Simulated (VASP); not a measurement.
## Cu2Au: single point with PBE

System: Cu2Au, a sheet with vacuum.

```
CELL_PARAMETERS angstrom
4.01279 0.00000 0.00000
0.00000 4.01279 0.00000
0.00000 0.00000 18.00000
ATOMIC_POSITIONS crystal
Cu 0.00000 0.50000 0.59530
Cu 0.50000 0.00000 0.40470
Au 0.00000 0.00000 0.50000
```

The cell was generated, and may not be a known phase.

| Quantity | Value |
| --- | --- |
| Program | VASP 6.6.1 |
| Task | single point |
| Functional | PBE |
| Potentials or basis | VASP PAW PBE potentials, release 64 (Cu, Au) |
| Cutoff | 520 eV |
| k mesh | 4 × 4 × 1 |
| Occupations | gaussian, width 0.1 eV |
| Spin | no spin polarisation |

The largest force is 0.889 eV/Å and the band gap on the k mesh is zero (an odd number of electrons rules out a gap without spin polarisation).

Forces in eV/Å, atoms in the order of the input:
```
Cu   0.000  0.000 -0.889
Cu   0.000  0.000  0.889
Au   0.000  0.000  0.000
```

Levels at points of the mesh, in eV from the Fermi level:
| k point | band 13 | band 14 | band 15 | band 16 | band 17 | band 18 | band 19 | band 20 | band 21 | band 22 |
| --- | --- | --- | --- | --- | --- | --- | --- | --- | --- | --- |
| (0.00, 0.00, 0.00) | -0.87 | -0.82 | -0.78 | -0.78 | -0.65 | 1.52 | 3.67 | 4.26 | 5.63 | 5.71 |
| (0.50, 0.00, 0.00) | -0.87 | -0.84 | -0.70 | -0.63 | -0.16 | 0.86 | 2.29 | 3.98 | 4.36 | 6.09 |
| (0.50, 0.50, 0.00) | -0.87 | -0.82 | -0.82 | 0.16 | 1.12 | 1.12 | 2.87 | 3.83 | 4.25 | 4.25 |

It took 2.5 min on 1 thread of Intel Xeon 8481C (shared host), peak memory 0.35 GiB.

Caveat: the k points lie up to 0.39 Å⁻¹ apart, too coarse for converged energies and pressures of a metal; spin-orbit coupling is left out, which moves the levels of the heavy elements.
